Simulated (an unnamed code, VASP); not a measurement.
## Two plane-wave programs on Hf2Ti2Ge3

```
CELL_PARAMETERS angstrom
4.83614 0.00000 0.00000
0.00000 4.83614 0.00000
0.00000 0.00000 6.90233
ATOMIC_POSITIONS crystal
Hf 0.00000 0.50000 0.50000
Hf 0.50000 0.00000 0.50000
Ti 0.00000 0.00000 0.85779
Ti 0.00000 0.00000 0.14221
Ge 0.50000 0.50000 0.77261
Ge 0.50000 0.50000 0.22739
Ge 0.00000 0.00000 0.50000
```

Alike in both runs: functional PBE; k mesh 4 × 4 × 2; occupations gaussian, width 0.2 eV; no spin polarisation.

The unnamed code relaxed the structure, and its values are those at the end. VASP's run is a single point on that final structure, the one shown.

```csv
,VASP,unnamed code
version,VASP 6.6.1,unnamed code
potentials or method,"VASP PAW PBE potentials, release 64 (Hf_pv, Ti_sv, Ge_d)","scalar-relativistic, plane waves, PAW"
plane-wave cutoff (eV),620,420
valence electrons in the cell,86,118
```

VASP gave:

```
gap on the k mesh at the Fermi level (eV) : none
pressure (GPa)                            : 0.3
rms of the force components (eV/Å)        : 0.165
```

Question: Estimate the unnamed code's values.

Answer: gap on the k mesh at the Fermi level (eV): none; pressure (GPa): 0.1; rms of the force components (eV/Å): 0.024.

A gap of «none» marks a metal or a gap that the smearing closes. One of these differences is far larger than is usual between the two programs; its cause wasn't traced. With one functional, cell and mesh, what is left measures potentials, basis and numerics. VASP's potentials hold 86 valence electrons a cell and the unnamed code's 118, so a difference there can come from the potentials and not from the codes.

The k mesh is coarse, so the values compare programs but aren't converged. Neither program's run includes spin-orbit coupling.

Run times:

|  | unnamed code | VASP |
| --- | --- | --- |
| wall time | 143 s | not given |
| run on | 1 thread | 4 cores (one MPI rank each) |
| processor | Intel Xeon Platinum 8488C (Sapphire Rapids) | Intel Xeon Platinum 8488C (Sapphire Rapids) |
| launch command | `dft run input.yaml --threads 1 --pin off --max-ram 2560MiB --backend cpu --events-out ev --progress --plain --runs-dir out` | `mpirun -np 4 vasp_std > vasp.out` |

Each time is that of a single run on a shared host, so it is rough. The unnamed code's time covers its whole relaxation, of 17 steps. The unnamed code was a development build. These times show the scale of the cost.
